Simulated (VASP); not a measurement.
# GaCu3As4 (Pm-3m) in VASP: notebook, part 2 of 2

VASP 6.6.1.

## Step 3: Single point, PBE

This run uses another cell than the first one, of 17.05 Å³/atom.

INCAR

```
SYSTEM = GaCu3As4
  PREC = Accurate
  ENCUT = 520
  EDIFF = 1E-6
  ISMEAR = 0
  SIGMA = 0.1
  LREAL = .False.
  LASPH = .True.
  NELM = 80
  ALGO = Normal
  ISIF = 2
  LWAVE = .False.
  LCHARG = .False.
  GGA = PE
  NBANDS = 43
```

KPOINTS

```
Automatic mesh
0
Gamma
  8 8 8
  0 0 0
```

POSCAR

```
GaCu3As4
1.0
    5.1471063824      0.0000000000      0.0000000000
    0.0000000000      5.1471063824      0.0000000000
    0.0000000000      0.0000000000      5.1471063824
Ga Cu As
1 3 4
Direct
    0.5000000000      0.5000000000      0.5000000000
    0.5000000000      0.0000000000      0.0000000000
    0.0000000000      0.5000000000      0.0000000000
    0.0000000000      0.0000000000      0.5000000000
    0.0000000000      0.5000000000      0.5000000000
    0.5000000000      0.0000000000      0.5000000000
    0.5000000000      0.5000000000      0.0000000000
    0.0000000000      0.0000000000      0.0000000000
```

Potentials or basis: VASP PAW PBE potentials, release 64 (Ga_d, Cu, As).

Launch:

```console
$ cat potpaw_PBE.64/Ga_d/POTCAR potpaw_PBE.64/Cu/POTCAR potpaw_PBE.64/As/POTCAR > POTCAR
$ mpirun -np 1 vasp_std > vasp.out
```

It took 1.9 min on 1 thread of Intel Xeon 6975P-C (Granite Rapids), shared host; peak memory 0.35 GiB.

The run converged. Its results:

| Item | Value |
| --- | --- |
| Free energy | -31.6920 eV |
| Pressure | 0.2 GPa |
| Band gap on the k mesh | zero (bands 33 and 34 overlap by 3.70 eV) |

Levels at points of the mesh, in eV from the Fermi level:
```tsv
k point	band 31	band 32	band 33	band 34	band 35	band 36
(0.00, 0.00, 0.00)	-1.58	-1.54	-1.54	-1.54	0.86	0.86
(0.50, 0.00, 0.00)	-1.13	-0.63	-0.54	-0.54	-0.27	-0.27
(0.50, 0.50, 0.00)	-1.75	-1.33	0.36	1.66	1.66	1.90
(0.50, 0.50, 0.50)	2.15	2.15	2.15	2.28	2.28	2.28
```

## Step 4: Relaxation of cell and atoms, PBE

INCAR

```
SYSTEM = GaCu3As4
ALGO = Normal
EDIFF = 1E-6
EDIFFG = -0.01
ENCUT = 600
GGA = PE
IBRION = 2
ISIF = 3
ISMEAR = 0
LASPH = .TRUE.
LCHARG = .FALSE.
LREAL = .FALSE.
LWAVE = .FALSE.
NELM = 100
NSW = 100
PREC = Accurate
SIGMA = 0.1
```

KPOINTS

```
k-points
0
G
  8 8 8
  0 0 0
```

Changes to POSCAR since step 3:

```diff
@@ -2,5 +2,5 @@
 1.0
-    5.1471063824      0.0000000000      0.0000000000
-    0.0000000000      5.1471063824      0.0000000000
-    0.0000000000      0.0000000000      5.1471063824
+    5.1765000000      0.0000000000      0.0000000000
+    0.0000000000      5.1765000000      0.0000000000
+    0.0000000000      0.0000000000      5.1765000000
 Ga Cu As
```

Potentials or basis: VASP PAW PBE potentials, release 64 (Ga_d, Cu, As).

Launch:

```console
$ cat potpaw_PBE.64/Ga_d/POTCAR potpaw_PBE.64/Cu/POTCAR potpaw_PBE.64/As/POTCAR > POTCAR
$ mpirun -np 1 vasp_std > vasp.out
```

OUTCAR:

```text
SYSTEM = GaCu3As4
   EDIFF = 1E-6
   EDIFFG = -0.01
   ENCUT = 600
   GGA = PE
   IBRION = 2
   ISIF = 3
   ISMEAR = 0
   LASPH = .TRUE.
   LREAL = .FALSE.
   NELM = 100
   NSW = 100
   PREC = Accurate

 ion  position               nearest neighbor table
   1  0.500  0.500  0.500-   5 2.59   6 2.59   7 2.59   7 2.59   6 2.59   5 2.59
   2  0.500  0.000  0.000-   6 2.59   7 2.59   8 2.59   6 2.59   7 2.59   8 2.59
   3  0.000  0.500  0.000-   5 2.59   7 2.59   8 2.59   5 2.59   8 2.59   7 2.59
   4  0.000  0.000  0.500-   5 2.59   6 2.59   8 2.59   8 2.59   5 2.59   6 2.59
   5  0.000  0.500  0.500-   1 2.59   3 2.59   4 2.59   3 2.59   4 2.59   1 2.59
   6  0.500  0.000  0.500-   1 2.59   2 2.59   4 2.59   2 2.59   1 2.59   4 2.59
   7  0.500  0.500  0.000-   1 2.59   2 2.59   3 2.59   1 2.59   2 2.59   3 2.59
   8  0.000  0.000  0.000-   2 2.59   3 2.59   4 2.59   4 2.59   3 2.59   2 2.59

  LATTYP: Found a simple cubic cell.
 ALAT       =     5.1765000000

  Lattice vectors:

[... 285 lines left out ...]

 E-fermi :   5.8056     XC(G=0): -11.0088

 val. band max:        5.7970278661   @ k =   0.3750   0.1250   0.0000
 cond. band min:       5.8414963364   @ k =   0.5000   0.1250   0.1250
 fundamental gap:      0.0444684703
 Fermi energy:         5.8055945812

 k-point     1 :       0.0000    0.0000    0.0000
  band No.  band energies     occupation
      1      -9.0814      2.00000
      2      -9.0814      2.00000
      3      -8.9321      2.00000
      4      -8.9321      2.00000
      5      -8.9321      2.00000
      6      -7.3901      2.00000
[... 997 lines left out ...]
     38       9.7154      0.00000
     39      10.6481      0.00000

 [... further k-points ...]

------------------------ aborting loop because EDIFF is reached ----------------------------------------

  FORCE on cell =-STRESS in cart. coord.  units (eV):
  Direction    XX          YY          ZZ          XY          YZ          ZX
  --------------------------------------------------------------------------------------
  -------------------------------------------------------------------------------------
  Total        0.0207621      0.0207621      0.0207621      0.0000000     -0.0000000     -0.0000000
  in kB        0.2431553      0.2431553      0.2431553      0.0000000     -0.0000000     -0.0000000
  external PRESSURE =       0.2431553 kB  Pullay stress =       0.0000000 kB
[... 23 lines left out ...]
  FREE ENERGIE OF THE ION-ELECTRON SYSTEM (eV)
  ---------------------------------------------------
  free  energy   TOTEN  =       -31.6928814143 eV

  energy  without entropy=      -31.6710895008  energy(sigma->0) =      -31.68198546

 reached required accuracy - stopping structural energy minimisation
```

It took 5.1 min on 1 thread of Intel Xeon 6975P-C (Granite Rapids), shared host; peak memory 0.41 GiB.

Results:

```yaml
Free_energy: -31.6929 eV
Relaxed_volume: 17.10 Å³/atom
Relaxed_cell: a = 5.153 Å, b = 5.153 Å, c = 5.153 Å, α = 90.00°, β = 90.00°, γ = 90.00°
Space_group_after_relaxing_to_0.1_Å: Pm-3m (No. 221)
Energy_gained_by_relaxing: 0.9 meV/atom
Ionic_steps: 3
Pressure_after_relaxing: 0.0 GPa
Band_gap_on_the_k_mesh: zero (bands 33 and 34 overlap by 3.68 eV)
```

Step by step:
```
step  energy change (eV)  largest force (eV/Å)  pressure (GPa)  volume (Å³)
   1              0.0000                0.0000           -1.19       138.71
   2             -0.0065                0.0000            0.52       136.15
   3             -0.0073                0.0000            0.02       136.80
```

Final structure:
```
CELL_PARAMETERS angstrom
5.15267 0.00000 0.00000
0.00000 5.15267 0.00000
0.00000 0.00000 5.15267
ATOMIC_POSITIONS crystal
Ga 0.50000 0.50000 0.50000
Cu 0.50000 0.00000 0.00000
Cu 0.00000 0.50000 0.00000
Cu 0.00000 0.00000 0.50000
As 0.00000 0.50000 0.50000
As 0.50000 0.00000 0.50000
As 0.50000 0.50000 0.00000
As 0.00000 0.00000 0.00000
```

## Step 5: Overview

| task | cell | k mesh | cutoff (eV) | gap on the mesh (eV) | pressure (GPa) |
| --- | --- | --- | --- | --- | --- |
| single point | a = 5.176 Å, 8 atoms | 4 × 4 × 4 | 520 | none | -1.4 |
| single point | a = 5.147 Å, 8 atoms | 8 × 8 × 8 | 520 | none | 0.2 |
| relaxation of cell and atoms | relaxed from a = 5.176 Å, 8 atoms | 8 × 8 × 8 | 600 | none | 0.0 |

Alike in all rows: level PBE; potentials or basis VASP PAW PBE potentials, release 64 (Ga_d, Cu, As); no spin polarisation; smearing gaussian 0.1 eV.

Absolute energies hang on the potentials; compare differences alone.

The gap in the log of VASP goes by the Fermi energy; the results here count the filled bands.